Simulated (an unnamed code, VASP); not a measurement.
**Au: VASP beside the unnamed code**

```
CELL_PARAMETERS angstrom
0.00000 2.02296 2.02296
2.02296 0.00000 2.02296
2.02296 2.02296 0.00000
ATOMIC_POSITIONS crystal
Au 0.00000 0.00000 0.00000
```

Alike in both runs: task single point; functional LDA; k mesh 13 × 13 × 13; occupations methfessel-paxton of order 1, width 0.2 eV; no spin polarisation.

|  | VASP | unnamed code |
| --- | --- | --- |
| version | VASP 6.6.1 | unnamed code |
| potentials or method | VASP PAW LDA potentials, release 64 (Au), cutoff 520 eV | plane waves (420 eV) with PAW, scalar-relativistic |
| valence electrons in the cell | 11 | 19 |

```tsv
	VASP	unnamed code	unnamed code less VASP
pressure (GPa)	0.4	-0.1	-0.50
```

LDA's correlation is that of Perdew and Zunger in VASP and of Perdew and Wang (1992) in the unnamed code. VASP's potentials hold 11 valence electrons a cell and the unnamed code's 19, so a difference there can come from the potentials and not from the codes.

Spin-orbit coupling is off throughout.

Time and hardware:

|  | VASP | unnamed code |
| --- | --- | --- |
| wall time | not given | 0.73 s |
| run on | 1 core | 2 threads |
| processor | Intel Xeon 8259CL | Arm Neoverse V1 |
| launch command | `mpirun -np 1 vasp_std > vasp.out` | `dft run input.yaml --threads 2 --pin off --max-ram 5120MiB --backend cpu --events-out ev --progress --plain --runs-dir out` |

Each time is that of a single run on a host shared with other jobs, which can slow it. A time includes anything else that the run computed. The unnamed code was a development build.
